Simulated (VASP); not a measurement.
Runs of VASP 6.6.1 on RbCd. It takes space group Pm-3m (No. 221, cubic). Conventional cell: a = 4.218 Å, b = 4.218 Å, c = 4.218 Å, α = 90.00°, β = 90.00°, γ = 90.00°. Within 4.8 Å of Rb (site symmetry m-3m) lie 8 Cd at 3.65 Å and 6 Rb at 4.22 Å. Cd (site symmetry m-3m) has 8 Rb at 3.65 Å and 6 Cd at 4.22 Å within 4.8 Å. 

```csv
level,cutoff (eV),smearing,grid for exact exchange (PRECFOCK),share of exact exchange,screening parameter,gap on the mesh (eV),pressure (GPa)
r2SCAN,550,tetrahedron,-,-,-,none,2.3
r2SCAN+D3(BJ),550,fermi-dirac 0.1 eV,-,-,-,none,1.3
HSE06,400,fermi-dirac 0.1 eV,Normal,0.25,0.2079 1/Å,none,(a)
r2SCAN,550,fermi-dirac 0.1 eV,-,-,-,none,1.8
```

Alike in all rows: task single point; potentials or basis VASP PAW PBE potentials, release 64 (Rb_sv, Cd); no spin polarisation; cell as given; k mesh 4 × 4 × 4.

Fill in the values left out.

(a) 2.1.

Caveats: all runs use coarse meshes; the PAW data sets were made with another functional, which shifts forces and pressure a little; tetrahedron occupations give inexact forces and stress in metals (at least some runs); three body term missing (at least some runs).

A k mesh can miss the band edges, and the runs leave out spin-orbit coupling on Cd, Rb.

A gap of «none» marks levels without a gap at the run's occupations.

Wall-clock times with 2 atoms in the input: r2SCAN+D3(BJ) single point, 58 s; r2SCAN single point (2 runs), 58 to 63 s each; HSE06 single point, 13 min. They ran on one MPI rank of Intel Xeon (Emerald Rapids). Launch command: `mpirun -np 1 vasp_std > vasp.out`. The times give a sense of scale, and aren't a controlled comparison. The hosts were shared with other jobs, which can slow a run.
